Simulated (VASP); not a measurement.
# MoS2 (P6_3/mmc) in VASP: single point with PBEsol

Aim: the single point of MoS2 with PBEsol.

All numbers are computed with VASP 6.6.1; they aren't measurements. Logs are shortened: lines on timing, memory, paths and dates and some standing lists are left out, and cuts for length are marked.

## (1) The cell of the first run

Symmetry: P6_3/mmc, No. 194, hexagonal system. Conventional cell: a = 3.122 Å, b = 3.122 Å, c = 12.083 Å, α = 90.00°, β = 90.00°, γ = 120.00°. Within 3.2 Å of Mo (site symmetry -6m2) lie 6 S at 2.38 Å and 6 Mo at 3.12 Å. Within 3.2 Å of S (site symmetry 3m) lie 3 Mo at 2.38 Å and 7 S at 3.11 to 3.12 Å.

## (2) Single point, PBEsol

File INCAR:

```
ALGO     = Normal         # electronic algorithm
EDIFF    = 1E-6           # SCF threshold, eV
ENCUT    = 500            # plane-wave cutoff, eV
GGA      = PS             # functional
GGA_COMPAT= F            
ISIF     = 2              # what is computed and relaxed
ISMEAR   = 0              # smearing method
LASPH    = T              # aspherical terms in the spheres
LCHARG   = T              # write CHGCAR
LELF     = T              # ELF
LREAL    = Auto         
LVHAR    = T            
LWAVE    = F              # write WAVECAR
NBANDS   = 267            # bands
NELM     = 120            # most SCF steps
PREC     = Accurate       # precision mode
SIGMA    = 0.01           # smearing width, eV
```

File KPOINTS:

```
Automatic mesh
0
Gamma
  1 1 1
  0.25 0.25 0.25
```

File POSCAR:

```
MoS2
1.0
    9.3669867963      0.0000000847      0.0000000000
   -4.6834934715      8.1120484801      0.0000000000
    0.0000000000      0.0000000000     12.0827026882
Mo S
18 36
Direct
    0.2222222222      0.1111111111      0.2500000000
    0.1111111111      0.2222222222      0.7500000000
    0.2222222222      0.4444444444      0.2500000000
    0.1111111111      0.5555555556      0.7500000000
    0.2222222222      0.7777777778      0.2500000000
    0.1111111111      0.8888888889      0.7500000000
    0.5555555556      0.1111111111      0.2500000000
    0.4444444444      0.2222222222      0.7500000000
    0.5555555556      0.4444444444      0.2500000000
    0.4444444444      0.5555555556      0.7500000000
    0.5555555556      0.7777777778      0.2500000000
    0.4444444444      0.8888888889      0.7500000000
    0.8888888889      0.1111111111      0.2500000000
    0.7777777778      0.2222222222      0.7500000000
    0.8888888889      0.4444444444      0.2500000000
    0.7777777778      0.5555555556      0.7500000000
    0.8888888889      0.7777777778      0.2500000000
    0.7777777778      0.8888888889      0.7500000000
    0.2222222222      0.1111111111      0.6213714248
    0.1111111111      0.2222222222      0.3786285752
    0.2222222222      0.1111111111      0.8786285752
    0.1111111111      0.2222222222      0.1213714248
    0.2222222222      0.4444444444      0.6213714248
    0.1111111111      0.5555555556      0.3786285752
    0.2222222222      0.4444444444      0.8786285752
    0.1111111111      0.5555555556      0.1213714248
    0.2222222222      0.7777777778      0.6213714248
    0.1111111111      0.8888888889      0.3786285752
    0.2222222222      0.7777777778      0.8786285752
    0.1111111111      0.8888888889      0.1213714248
    0.5555555556      0.1111111111      0.6213714248
    0.4444444444      0.2222222222      0.3786285752
    0.5555555556      0.1111111111      0.8786285752
    0.4444444444      0.2222222222      0.1213714248
    0.5555555556      0.4444444444      0.6213714248
    0.4444444444      0.5555555556      0.3786285752
    0.5555555556      0.4444444444      0.8786285752
    0.4444444444      0.5555555556      0.1213714248
    0.5555555556      0.7777777778      0.6213714248
    0.4444444444      0.8888888889      0.3786285752
    0.5555555556      0.7777777778      0.8786285752
    0.4444444444      0.8888888889      0.1213714248
    0.8888888889      0.1111111111      0.6213714248
    0.7777777778      0.2222222222      0.3786285752
    0.8888888889      0.1111111111      0.8786285752
    0.7777777778      0.2222222222      0.1213714248
    0.8888888889      0.4444444444      0.6213714248
    0.7777777778      0.5555555556      0.3786285752
    0.8888888889      0.4444444444      0.8786285752
    0.7777777778      0.5555555556      0.1213714248
    0.8888888889      0.7777777778      0.6213714248
    0.7777777778      0.8888888889      0.3786285752
    0.8888888889      0.7777777778      0.8786285752
    0.7777777778      0.8888888889      0.1213714248
```

Potentials or basis: VASP PAW PBE potentials, release 64 (Mo_sv, S).

Launch:

```sh
$ cat potpaw_PBE.64/Mo_sv/POTCAR potpaw_PBE.64/S/POTCAR > POTCAR
$ mpirun -np 1 vasp_std > vasp.out
```

OUTCAR:

```text
EDIFF = 1E-6
   ENCUT = 500
   GGA = PS
   ISIF = 2
   ISMEAR = 0
   LASPH = T
   LREAL = Auto
   NELM = 120
   PREC = Accurate

 ion  position               nearest neighbor table
   1  0.222  0.111  0.250-  28 2.38  30 2.38  20 2.38  22 2.38  32 2.38  34 2.38   3 3.12   5 3.12
                            17 3.12  13 3.12   9 3.12   7 3.12
   2  0.111  0.222  0.750-  23 2.38  25 2.38  19 2.38  21 2.38  43 2.38  45 2.38   6 3.12  18 3.12
                             8 3.12  14 3.12  10 3.12   4 3.12
   3  0.222  0.444  0.250-  20 2.38  22 2.38  36 2.38  38 2.38  24 2.38  26 2.38   1 3.12  13 3.12
                            15 3.12   5 3.12  11 3.12   9 3.12
   4  0.111  0.556  0.750-  27 2.38  29 2.38  47 2.38  49 2.38  23 2.38  25 2.38   6 3.12  12 3.12
                            10 3.12  16 3.12  14 3.12   2 3.12
   5  0.222  0.778  0.250-  24 2.38  26 2.38  28 2.38  30 2.38  40 2.38  42 2.38   1 3.12  17 3.12
                            15 3.12   7 3.12   3 3.12  11 3.12
   6  0.111  0.889  0.750-  19 2.38  21 2.38  27 2.38  29 2.38  51 2.38  53 2.38   4 3.12   2 3.12
                             8 3.12  16 3.12  12 3.12  18 3.12
   7  0.556  0.111  0.250-  40 2.38  42 2.38  44 2.38  46 2.38  32 2.38  34 2.38   9 3.12  11 3.12
                            15 3.12  13 3.12   5 3.12   1 3.12
   8  0.444  0.222  0.750-  35 2.38  37 2.38  19 2.38  21 2.38  31 2.38  33 2.38  12 3.12   6 3.12
                             2 3.12  10 3.12  16 3.12  14 3.12
   9  0.556  0.444  0.250-  32 2.38  34 2.38  48 2.38  50 2.38  36 2.38  38 2.38   7 3.12  15 3.12
[... 62 lines left out ...]
 A1 = (   9.3669867963,   0.0000000847,   0.0000000000)
 A2 = (  -4.6834934715,   8.1120484801,   0.0000000000)
 A3 = (   0.0000000000,   0.0000000000,  12.0827026882)

Analysis of symmetry for initial positions (statically):
=====================================================================
 Subroutine PRICEL returns following result:

  LATTYP: Found a hexagonal cell.
 ALAT       =     3.1223289318
 C/A-ratio  =     3.8697725167

  Lattice vectors:

 A1 = (   3.1223289318,   0.0000000282,   0.0000000000)
 A2 = (  -1.5611644903,   2.7040161598,   0.0000000000)
 A3 = (   0.0000000000,   0.0000000000,  12.0827026882)

   9 primitive cells build up your supercell.

 Routine SETGRP: Setting up the symmetry group for a
 hexagonal supercell.

 Subroutine GETGRP returns: Found 24 space group operations
 (whereof 12 operations were pure point group operations)
 out of a pool of 24 trial point group operations.

The static configuration has the point symmetry D_3d.
 The point group associated with its full space group is D_6h.

Analysis of symmetry for dynamics (positions and initial velocities):
=====================================================================
 Subroutine PRICEL returns following result:

  LATTYP: Found a hexagonal cell.
 ALAT       =     3.1223289318
 C/A-ratio  =     3.8697725167

  Lattice vectors:

 A1 = (   3.1223289318,   0.0000000282,   0.0000000000)
 A2 = (  -1.5611644903,   2.7040161598,   0.0000000000)
 A3 = (   0.0000000000,   0.0000000000,  12.0827026882)

   9 primitive cells build up your supercell.

 Routine SETGRP: Setting up the symmetry group for a
 hexagonal supercell.

 Subroutine GETGRP returns: Found 24 space group operations
 (whereof 12 operations were pure point group operations)
 out of a pool of 24 trial point group operations.

The dynamic configuration has the point symmetry D_3d.
 The point group associated with its full space group is D_6h.

 Subroutine INISYM returns: Found 24 space group operations
 (whereof 12 operations are pure point group operations),
 and found     9 'primitive' translations

----------------------------------------------------------------------------------------

                                     Primitive cell

  volume of cell :     102.0122

  direct lattice vectors                    reciprocal lattice vectors
     3.122328932  0.000000028  0.000000000     0.320273750  0.184910139  0.000000000
    -1.561164490  2.704016160  0.000000000    -0.000000003  0.369820273  0.000000000
[... 27 lines left out ...]
 Grid dimensions read from file:
 generate k-points for:    1    1    1

 Generating k-lattice:

  Cartesian coordinates                     Fractional coordinates (reciprocal lattice)
     0.106757917  0.061636713  0.000000000     1.000000000  0.000000000  0.000000000
    -0.000000001  0.123273424  0.000000000     0.000000000  1.000000000  0.000000000
     0.000000000  0.000000000  0.082762940     0.000000000  0.000000000  1.000000000

  Length of vectors
     0.123273424  0.123273424  0.082762940

  Shift w.r.t. Gamma in fractional coordinates (k-lattice)
     0.250000000  0.250000000  0.250000000

 Subroutine IBZKPT returns following result:
 ===========================================

 Found      1 irreducible k-points:

 Following reciprocal coordinates:
            Coordinates               Weight
  0.250000  0.250000  0.250000     12.000000
   k-points           NKPTS =      1   k-points in BZ     NKDIM =      1   number of bands    NBANDS=    267
   number of dos      NEDOS =    301   number of ions     NIONS =     54
   total plane-waves  NPLWV = 441000
   dimension x,y,z NGX =    70 NGY =   70 NGZ =   90
   dimension x,y,z NGXF=   140 NGYF=  140 NGZF=  180
   ions per type =              18  36
   NGX,Y,Z   is equivalent  to a cutoff of  12.42, 12.42, 12.38 a.u.
   NGXF,Y,Z  is equivalent  to a cutoff of  24.85, 24.85, 24.77 a.u.
 SYSTEM =  unknown system
   PREC   = accura    normal or accurate (medium, high low for compatibility)
   ISTART =      0    job   : 0-new  1-cont  2-samecut
   ICHARG =      2    charge: 1-file 2-atom 10-const
   ISPIN  =      1    spin polarized calculation?
   LNONCOLLINEAR =      F non collinear calculations
   LSORBIT =      F    spin-orbit coupling
   LASPH  =      T    aspherical Exc in radial PAW
   ENCUT  =  500.0 eV  36.75 Ry    6.06 a.u.  17.08 17.08 22.03*2*pi/ulx,y,z
   NELM   =    120;   NELMIN=  2; NELMDL= -5     # of ELM steps
   EDIFF  = 0.1E-05   stopping-criterion for ELM
   LREAL  =      T    real-space projection
   EDIFFG = 0.1E-04   stopping-criterion for IOM
   NSW    =      0    number of steps for IOM
   IBRION =     -1    ionic relax: 0-MD 1-quasi-New 2-CG
   NFREE  =      0    steps in history (QN), initial steepest desc. (CG)
   ISIF   =      2    stress and relaxation
   ISYM   =      2    0-nonsym 1-usesym 2-fastsym
   POTIM  = 0.5000    time-step for ionic-motion
   TEBEG  =    0.0;   TEEND  =   0.0 temperature during run
   PSTRESS=    0.0 pullay stress
   NELECT =     468.0000    total number of electrons
   NUPDOWN=      -1.0000    fix difference up-down
   EMIN   =  10.00;   EMAX   =-10.00  energy-range for DOS
   EFERMI =   0.00;   METHOD = LEGACY
   ISMEAR =     0;   SIGMA  =   0.01  broadening in eV -4-tet -1-fermi 0-gaus
   EFERMI_NEDOS =   21; number of points for ismear=-14 and -15
   IALGO  =     38    algorithm
   IMIX   =      4    mixing-type and parameters
     AMIX     =   0.40;   BMIX     =  1.00
     AMIX_MAG =   1.60;   BMIX_MAG =  1.00
  volume/ion in A,a.u.               =      17.00       114.74
  Fermi-wavevector in a.u.,A,eV,Ry     =   1.307752  2.471292 23.268878  1.710214
  Thomas-Fermi vector in A             =   2.438465
   LORBIT       =      0    0 simple, 1 ext, 2 COOP (PROOUT), +10 PAW based schemes
   GGA     = PS    functional components
   LHFCALC =     F    Hartree Fock is set to
   AEXX    =    0.0000 exact exchange contribution
   IVDW    =     0    specifies the selected vdW correction
   LEPSILON=     F    determine dielectric tensor
   LRPA    =     F    only Hartree local field effects (RPA)
 non-spin polarized calculation
 Gauss-broadening in eV      SIGMA  =   0.01
  energy-cutoff  :      500.00
  volume of cell :      918.11
 maximum number of plane-waves:     23331
 NGX is ok and might be reduce to    70

 number of electron     468.0000025 magnetization

 Free energy of the ion-electron system (eV)
  ---------------------------------------------------
  ext. energy  EPLUGINS =         0.00000000
  ---------------------------------------------------
  free energy    TOTEN  =      -421.78439235 eV

  energy without entropy =     -421.78439235  energy(sigma->0) =     -421.78439235

 E-fermi :   7.5287     XC(G=0): -11.2631

 val. band max:        7.4341980578   @ k =   0.2500   0.2500   0.2500
 cond. band min:       9.1040899728   @ k =   0.2500   0.2500   0.2500
 fundamental gap:      1.6698919150
 Fermi energy:         7.5287491086

 k-point     1 :       0.2500    0.2500    0.2500
  band No.  band energies     occupation
      1     -53.3544      2.00000
      2     -53.3544      2.00000
      3     -53.3437      2.00000
      4     -53.3437      2.00000
      5     -53.3437      2.00000
      6     -53.3437      2.00000
[... 238 lines left out ...]
    245       9.7159      0.00000
    246       9.7466      0.00000
 [bands above 246 left out]

------------------------ aborting loop because EDIFF is reached ----------------------------------------

  FORCE on cell =-STRESS in cart. coord.  units (eV):
  Direction    XX          YY          ZZ          XY          YZ          ZX
  --------------------------------------------------------------------------------------
  -------------------------------------------------------------------------------------
  Total       14.5654278     14.5654278     21.1133221      0.0000000     -0.0000000      0.0000000
  in kB       25.4178780     25.4178780     36.8444958      0.0000000     -0.0000000      0.0000000
  external PRESSURE =      29.2267506 kB  Pullay stress =       0.0000000 kB

 VOLUME and BASIS-vectors are now :
 -----------------------------------------------------------------------------
  energy-cutoff  :      500.00
  volume of cell :      918.11
      direct lattice vectors                 reciprocal lattice vectors
     9.366986796  0.000000085  0.000000000     0.106757917  0.061636713  0.000000000
    -4.683493472  8.112048480  0.000000000    -0.000000001  0.123273424  0.000000000
     0.000000000  0.000000000 12.082702688     0.000000000  0.000000000  0.082762940

 POSITION                                       TOTAL-FORCE (eV/Angst)
 -----------------------------------------------------------------------------------
      1.56116      0.90134      3.02068        -0.000000      0.000000     -0.000000
     -0.00000      1.80268      9.06203        -0.000000     -0.000000     -0.000000
     -0.00000      3.60535      3.02068        -0.000000      0.000000     -0.000000
     -1.56116      4.50669      9.06203        -0.000000     -0.000000     -0.000000
     -1.56116      6.30937      3.02068        -0.000000      0.000000     -0.000000
     -3.12233      7.21071      9.06203         0.000000     -0.000000     -0.000000
[... 46 lines left out ...]
      4.68349      6.30937     10.61621         0.000000      0.000000      0.281765
      3.12233      7.21071      1.46649        -0.000000     -0.000000     -0.281765
 -----------------------------------------------------------------------------------
    total drift:                               -0.000000      0.000000      0.000000

  FREE ENERGIE OF THE ION-ELECTRON SYSTEM (eV)
  ---------------------------------------------------
  free  energy   TOTEN  =      -421.7843923548 eV

  energy  without entropy=     -421.7843923548  energy(sigma->0) =     -421.78439235
```

Wall time 13 min (1 thread of Intel Xeon Platinum 8375C at 2.90GHz (Ice Lake), shared host); peak memory 0.88 GiB.

Results:

| Item | Value |
| --- | --- |
| Free energy | -421.7844 eV |
| Pressure | 2.9 GPa |
| Largest force | 0.282 eV/Å |
| Band gap on the k mesh | 1.67 eV |

Forces in eV/Å, atoms in the order of the input:
```
Mo   0.000  0.000  0.000
Mo   0.000  0.000  0.000
Mo   0.000  0.000  0.000
Mo   0.000  0.000  0.000
Mo   0.000  0.000  0.000
Mo   0.000  0.000  0.000
Mo   0.000  0.000  0.000
Mo   0.000  0.000  0.000
Mo   0.000  0.000  0.000
Mo   0.000  0.000  0.000
Mo   0.000  0.000  0.000
Mo   0.000  0.000  0.000
Mo   0.000  0.000  0.000
Mo   0.000  0.000  0.000
Mo   0.000  0.000  0.000
Mo   0.000  0.000  0.000
Mo   0.000  0.000  0.000
Mo   0.000  0.000  0.000
S    0.000  0.000 -0.282
S    0.000  0.000  0.282
S    0.000  0.000  0.282
S    0.000  0.000 -0.282
S    0.000  0.000 -0.282
S    0.000  0.000  0.282
S    0.000  0.000  0.282
S    0.000  0.000 -0.282
S    0.000  0.000 -0.282
S    0.000  0.000  0.282
S    0.000  0.000  0.282
S    0.000  0.000 -0.282
S    0.000  0.000 -0.282
S    0.000  0.000  0.282
S    0.000  0.000  0.282
S    0.000  0.000 -0.282
S    0.000  0.000 -0.282
S    0.000  0.000  0.282
S    0.000  0.000  0.282
S    0.000  0.000 -0.282
S    0.000  0.000 -0.282
S    0.000  0.000  0.282
S    0.000  0.000  0.282
S    0.000  0.000 -0.282
S    0.000  0.000 -0.282
S    0.000  0.000  0.282
S    0.000  0.000  0.282
S    0.000  0.000 -0.282
S    0.000  0.000 -0.282
S    0.000  0.000  0.282
S    0.000  0.000  0.282
S    0.000  0.000 -0.282
S    0.000  0.000 -0.282
S    0.000  0.000  0.282
S    0.000  0.000  0.282
S    0.000  0.000 -0.282
```

Levels at points of the mesh, in eV from the valence-band top:
```tsv
k point	band 230	band 231	band 232	band 233	band 234	band 235	band 236	band 237	band 238	band 239
(0.25, 0.25, 0.25)	-0.55	-0.51	-0.35	-0.19	0.00	1.67	1.67	1.86	1.86	1.92
```

Caveat: the k points lie up to 0.77 Å⁻¹ apart; the PAW data sets were made with another functional, which shifts forces and pressure a little; a shifted mesh leaves out Γ, where band edges can lie; this functional lacks dispersion, which binds layers or chains, so the pressure and a relaxed spacing across them are unreliable.
